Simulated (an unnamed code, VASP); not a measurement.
**SrO: VASP beside the unnamed code**

Contents of INCAR:

```
SYSTEM = SrO
  ALGO = Normal
  EDIFF = 1E-6
  EDIFFG = -0.04
  ENCUT = 600
  GGA = PE
  IBRION = 2
  ISIF = 3
  ISMEAR = 0
  LASPH = .TRUE.
  LCHARG = .FALSE.
  LREAL = .FALSE.
  LWAVE = .FALSE.
  NELM = 60
  NSW = 90
  PREC = Accurate
  SIGMA = 0.1
```

KPOINTS

```
k-points
0
G
  6 6 2
  0 0 0
```

POSCAR

```
SrO
1.0
    3.2368138900      0.0000000000      0.0000000000
   -1.6184069400      2.8031630500      0.0000000000
    0.0000000000      0.0000000000      7.8378640900
Sr O
2 2
Direct
    0.0000000000      0.0000000000      0.7992355400
    0.0000000000      0.0000000000      0.2007644600
    0.3333333300      0.6666666700      0.0000000000
    0.6666666700      0.3333333300      0.0000000000
```

Input for the unnamed code:

```yaml
crystal:
  lattice:
    - [3.23681389, 0.0, 0.0]
    - [-1.61840694, 2.80316305, 0.0]
    - [0.0, 0.0, 7.83786409]
  atoms:
    - { symbol: Sr, position: [0.0, 0.0, 0.79923554] }
    - { symbol: Sr, position: [0.0, 0.0, 0.20076446] }
    - { symbol: O, position: [0.33333333, 0.66666667, 0.0] }
    - { symbol: O, position: [0.66666667, 0.33333333, 0.0] }
basis:
  ecutwfc: 420
kpoints:
  mp_grid: { grid: [6, 6, 2] }
hamiltonian:
  xc: pbe
scf:
  occupations: { method: gaussian, width: 0.1 }
  lower_state_search: "off"
output:
  forces: true
  stress: true
  eigenvalues: true
relax:
  adjacent_minimum: "off"
  f_tol: 0.04
  max_steps: 70
  cell: { stress_tol: 0.4 }
```

Alike in both runs: task relaxation of cell and atoms; functional PBE; k mesh 6 × 6 × 2; occupations gaussian, width 0.1 eV; no spin polarisation.

```csv
,VASP,unnamed code
version,VASP 6.6.1,unnamed code
potentials or method,"VASP PAW PBE potentials, release 64 (Sr_sv, O), cutoff 600 eV","scalar-relativistic, plane waves, PAW"
valence electrons in the cell,32,32
```

The unnamed code gave:

| Item | Value |
| --- | --- |
| gap on the k mesh at the Fermi level, each at its own relaxed structure (eV) | none |
| relaxed volume (Å³/atom) | 24.41 |
| relaxed cell length with the largest relative difference (Å) | 3.941 |

**Question.** Which values does VASP return?

**Answer.** gap on the k mesh at the Fermi level, each at its own relaxed structure (eV): none; relaxed volume (Å³/atom): 24.06; relaxed cell length with the largest relative difference (Å): 3.920.

A gap of «none» marks a metal or a gap that the smearing closes.

The k mesh is coarse, so the values compare programs but aren't converged. Noted on VASP's run: the volume moved by over 15 %.

Cost of the runs:

- unnamed code: 17 s of wall time on 1 thread of an Arm Neoverse V1, started by `dft run input.yaml --threads 1 --pin off --max-ram 2048MiB --backend cpu --events-out ev --progress --plain --runs-dir out`.

Each time is that of a single run on a shared host, so it is rough. The unnamed code's time covers its whole relaxation, of 10 steps. The unnamed code was a development build. These times show the scale of the cost.
